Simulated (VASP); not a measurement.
Here is a VASP 6.6.1 calculation.

The input POSCAR:

```
ZnS
1.0
    0.0000000000      2.7020000000      2.7020000000
    2.7020000000      0.0000000000      2.7020000000
    2.7020000000      2.7020000000      0.0000000000
Zn S
1 1
Direct
    0.2500000000      0.2500000000      0.2500000000
    0.0000000000      0.0000000000      0.0000000000
```

INCAR.step1

```
PREC = Accurate ; ENCUT = 400
EDIFF = 1E-5 ; ISMEAR = 0
SIGMA = 0.01 ; LREAL = False
LASPH = True ; NELM = 120
ALGO = Normal ; ISIF = 2
LWAVE = True ; NBANDS = 16
GGA = PE ; GGA_COMPAT = False
```

Contents of INCAR.step2:

```
PREC = Accurate ; ENCUT = 400
EDIFF = 1E-6 ; ISMEAR = 0
SIGMA = 0.01 ; LREAL = False
LASPH = True ; NELM = 120
ALGO = Normal ; ISIF = 2
LWAVE = False ; LCHARG = True
GGA = B3 ; LHFCALC = True
AEXX = 0.2 ; AGGAX = 0.72
AGGAC = 0.81 ; ALDAC = 0.19
PRECFOCK = Normal ; LELF = True
LVHAR = True ; NBANDS = 16
ISTART = 1 ; GGA_COMPAT = False
```

The input KPOINTS:

```
Automatic mesh
0
Gamma
  4 4 4
```

Potentials or basis: VASP PAW PBE potentials, release 64 (Zn, S).

Run with:

```sh
$ cat potpaw_PBE.64/Zn/POTCAR potpaw_PBE.64/S/POTCAR > POTCAR
$ cp INCAR.step1 INCAR
$ mpirun -np 1 vasp_std > vasp.out
$ cp INCAR.step2 INCAR
$ mpirun -np 1 vasp_std > vasp.out
```

Problem. Predict the pressure.

Solution. 3.3 GPa.

Problem. What does it give for the band gap on the k mesh?

Solution. 3.69 eV.

Caveat: the k points lie up to 0.50 Å⁻¹ apart; the PAW data sets were made with another functional, which shifts forces and pressure a little.

Timing: the B3LYP single point behind this (2 atoms in its input) took 2.7 min on one MPI rank of Intel Xeon (Emerald Rapids). The host was shared with other jobs, which can slow a run.
